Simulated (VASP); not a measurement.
Set up this calculation in VASP 6.6.1, as the native input.

```
Task                   : single point
Functional             : LDA
Potentials or basis    : VASP PAW LDA potentials, release 64 (Si)
Cutoff                 : 520 eV
k mesh                 : 10 × 10 × 10
Occupations            : gaussian, width 0.03 eV
Spin                   : no spin polarisation
Dipole correction      : no
Further INCAR settings : ALGO = Normal; EDIFF = 1e-06; NBANDS = 16
```

The structure of Si lies in POSCAR:

```
Si
1.0
   -3.3010168807      3.3010168807      1.9082539665
    3.3010168807     -3.3010168807      1.9082539665
    3.3010168807      3.3010168807     -1.9082539665
Si
4
Direct
    0.1705756754      0.1736050450      0.3546615057
    0.8233655855      0.8263949550      0.6392797553
    0.1818748071      0.8211545624      0.0030293695
    0.8241839319      0.1788454376      0.0030293695
```

This cell differs from its parent crystal: atoms displaced along several vibrational modes.

These files were run (other wordings do the same):

INCAR

```
PREC = Accurate
ENCUT = 520
EDIFF = 1E-6
ISMEAR = 0
SIGMA = 0.03
LREAL = False
LASPH = True
NELM = 80
ALGO = Normal
ISIF = 2
LWAVE = False
LCHARG = True
LELF = True
LVHAR = True
NBANDS = 16
```

KPOINTS

```
Automatic mesh
0
Gamma
  10 10 10
```

Potentials or basis: VASP PAW LDA potentials, release 64 (Si).

The run is started by

```console
$ cat potpaw_LDA.64/Si/POTCAR > POTCAR
$ mpirun -np 1 vasp_std > vasp.out
```

Results of the run:

The pressure is 0.2 GPa and the largest force is 0.609 eV/Å. The band gap on the k mesh is 0.15 eV (least direct gap 0.23 eV).

Caveat: the cell differs from its parent crystal (atoms displaced along several vibrational modes).

Run time: 10 min on 1 thread of Intel(R) Xeon(R) Processor (Emerald Rapids), with other jobs on the host, peak memory 0.55 GiB.
